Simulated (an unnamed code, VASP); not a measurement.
## ZnS3 in VASP and in the unnamed code

```
Zn S
1.0
     5.34257    0.00000    0.00000
     0.00000    6.99539    0.00000
    -2.62651    0.00000    5.06353
Zn S
2 6
Direct
  0.90667 0.75399 0.90853
  0.90667 0.24601 0.90853
  0.62095 0.00000 0.60095
  0.71470 0.50000 0.04290
  0.98960 0.00000 0.54870
  0.60582 0.50000 0.34356
  0.25212 0.00000 0.96825
  0.00076 0.50000 0.67773
```

Change from the starting cell: the structure that the rattled cell fell into.

Alike in both runs: task relaxation of cell and atoms; functional PBE; k mesh 4 × 4 × 4; occupations gaussian, width 0.1 eV; no spin polarisation.

|  | VASP | unnamed code |
| --- | --- | --- |
| version | VASP 6.6.1 | unnamed code |
| potentials or method | VASP PAW PBE potentials, release 64 (Zn, S), cutoff 600 eV | scalar-relativistic, plane waves, PAW |
| valence electrons in the cell | 60 | 60 |

|  | VASP | unnamed code | unnamed code less VASP |
| --- | --- | --- | --- |
| gap on the k mesh at the Fermi level, each at its own relaxed structure (eV) | 1.18 | 1.15 | -0.022 |
| relaxed volume (Å³/atom) | 27.16 | 27.31 | +0.149 |
| relaxed length of the cell vector where the two differ most (Å) | 5.648 | 5.713 | +0.0651 |

Time and hardware:

|  | VASP | unnamed code |
| --- | --- | --- |
| wall time | not given | 153 s |
| run on | 1 core | 1 thread |
| processor | Intel Xeon 6975P-C (Granite Rapids) | Intel Xeon at 2.7 GHz |
| launch command | `mpirun -np 1 vasp_std > vasp.out` | `dft run input.yaml --threads 1 --pin off --max-ram 2560MiB --backend cpu --events-out ev --progress --plain --runs-dir out` |

Each run was timed once on a shared host, so it is rough. The unnamed code's time covers its whole relaxation, of 7 steps. The unnamed code was a development build. These times show the scale of the cost.
